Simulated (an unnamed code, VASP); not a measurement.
# Ga3F2 in VASP and in the unnamed code

```xyz
5
Lattice="3.7719 0.0000 0.0000 -1.8859 3.2665 0.0000 0.0000 0.0000 5.8684" Properties=species:S:1:pos:R:3 pbc="T T T"
Ga    0.0000    0.0000    0.0000
Ga    0.0000    2.1777    3.7851
Ga    1.8859    1.0888    2.0833
F     0.0000    2.1777    1.4378
F     1.8859    1.0888    4.4306
```

Alike in both runs: task relaxation of cell and atoms; functional PBE; k mesh 6 × 6 × 4; occupations gaussian, width 0.1 eV; no spin polarisation.

|  | VASP | unnamed code |
| --- | --- | --- |
| version | VASP 6.6.1 | unnamed code |
| potentials or method | VASP PAW PBE potentials, release 64 (Ga_d, F) | scalar-relativistic, plane waves, PAW |
| plane-wave cutoff (eV) | 600 | 420 |
| valence electrons in the cell | 53 | 53 |

```csv
,VASP,unnamed code,unnamed code less VASP
"gap on the k mesh at the Fermi level, each at its own relaxed structure (eV)",none,none,-
relaxed volume (Å³/atom),18.14,15.53,-2.613
relaxed length of the cell vector where the two differ most in proportion (Å),7.332,9.874,+2.5417
```

A gap of «none» marks a metal or a gap that the smearing closes. One of these differences is far larger than is usual between the two programs; its cause wasn't traced.

Noted on VASP's run: the volume moved by over 15 %.

How long it took:

- unnamed code: 78 s of wall time on 1 thread of an Intel Xeon 6975P-C (Granite Rapids), started by `dft run input.yaml --threads 1 --pin off --max-ram 2560MiB --backend cpu --events-out ev --progress --plain --runs-dir out`.

Each run was timed once on a shared host, so it is rough. The unnamed code's time covers its whole relaxation, of 31 steps. The unnamed code was a development build. These times show the scale of the cost.
